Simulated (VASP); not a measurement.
A run of VASP 6.6.1:

INCAR

```
ALGO = Normal ; EDIFF = 1E-6
ENCUT = 520 ; GGA = PS
ISIF = 2 ; ISMEAR = 0
ISPIN = 2 ; LASPH = T
LCHARG = F ; LMAXMIX = 4
LORBIT = 11 ; LREAL = F
LWAVE = F ; MAGMOM = 4 4 0
NBANDS = 24 ; NELM = 150
PREC = Accurate ; SIGMA = 0.1
```

KPOINTS

```
k-points
0
Gamma
  18 18 8
```

Contents of POSCAR:

```
Fe2Pt
1.0
    2.7147541187      0.0000000000      0.0000000000
   -1.3573770594      2.3510460318      0.0000000000
    0.0000000000      0.0000000000      6.1160506053
Fe Pt
2 1
Direct
    0.3333333333      0.6666666667      0.6505705072
    0.6666666667      0.3333333333      0.3494294928
    0.0000000000      0.0000000000      0.0000000000
```

Potentials or basis: VASP PAW PBE potentials, release 64 (Fe, Pt).

Launch:

```bash
$ cat potpaw_PBE.64/Fe/POTCAR potpaw_PBE.64/Pt/POTCAR > POTCAR
$ mpirun -np 1 vasp_std > vasp.out
```

Hardware: 1 thread of Intel(R) Xeon(R) Processor (Emerald Rapids) (shared host).

Task: Estimate the wall time of this run.

Result: It took 9 min on 1 thread of Intel(R) Xeon(R) Processor (Emerald Rapids), with other jobs on the host, peak memory 0.47 GiB. Counts: scf iterations 15, k points 266.
